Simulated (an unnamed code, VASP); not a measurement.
## One calculation of AgBr, two programs

The input INCAR:

```
SYSTEM = AgBr
  PREC = Accurate
  ENCUT = 400
  EDIFF = 1E-8
  ISMEAR = -1
  SIGMA = 0.03
  LREAL = .FALSE.
  LASPH = .TRUE.
  NELM = 120
  ALGO = Normal
  ISIF = 2
  LWAVE = .FALSE.
  LCHARG = .FALSE.
  GGA = PE
  LEFG = .TRUE.
  NBANDS = 16
  GGA_COMPAT = .FALSE.
```

The input KPOINTS:

```
Automatic mesh
0
G
  7 7 7
  0 0 0
```

POSCAR

```
AgBr
1.0
    0.0000000000      2.8860500000      2.8571895000
    2.8860500000      0.0000000000      2.8571895000
    2.8860500000      2.8860500000      0.0000000000
Ag Br
1 1
Direct
    0.5000000000      0.5000000000      0.5000000000
    0.0000000000      0.0000000000      0.0000000000
```

Input for the unnamed code:

```yaml
crystal:
  lattice:
    - [0.0, 2.88605, 2.8571895]
    - [2.88605, 0.0, 2.8571895]
    - [2.88605, 2.88605, 0.0]
  atoms:
    - { symbol: Ag, position: [0.5, 0.5, 0.5] }
    - { symbol: Br, position: [0.0, 0.0, 0.0] }
kpoints:
  mp_grid: { grid: [7, 7, 7] }
scf:
  occupations: { method: fermi_dirac, width: 0.03 }
hamiltonian:
  xc: pbe
  pseudopotentials: { kind: all_electron, datasets: crystal }
output:
  forces: true
  stress: true
  eigenvalues: true
  efg: { contact_densities: true }
```

Change from the starting cell: zz strain of -1 %, crystal datasets.

Alike in both runs: task electric field gradients; functional PBE; k mesh 7 × 7 × 7; occupations fermi-dirac, width 0.03 eV; no spin polarisation.

|  | VASP | unnamed code |
| --- | --- | --- |
| version | VASP 6.6.1 | unnamed code |
| potentials or method | VASP PAW PBE potentials, release 64 (Ag, Br), cutoff 400 eV | all-electron PAW with datasets made for the crystal, scalar-relativistic |

|  | VASP | unnamed code | unnamed code less VASP |
| --- | --- | --- | --- |
| pressure (GPa) | 1.8 | 2.0 | +0.24 |
| traceless stress, the component that is largest in VASP (GPa) | 0.23 | 0.23 | +0.003 |
| size of Vzz on the site where it differs most (V/Å²) | 5.7 | 4.7 | -1.03 |

The unnamed code ran all-electron here, and VASP with PAW potentials.

How long it took:

- unnamed code: 4.2 s of wall time on 1 thread of an Intel Xeon 6975P-C (Granite Rapids), started by `dft run input.yaml --threads 1 --pin off --max-ram 3072MiB --backend cpu --events-out ev --progress --plain --runs-dir out`.

Each time is that of a single run on a host shared with other jobs, which can slow it. A run may also have computed things that aren't shown. The unnamed code was a development build.
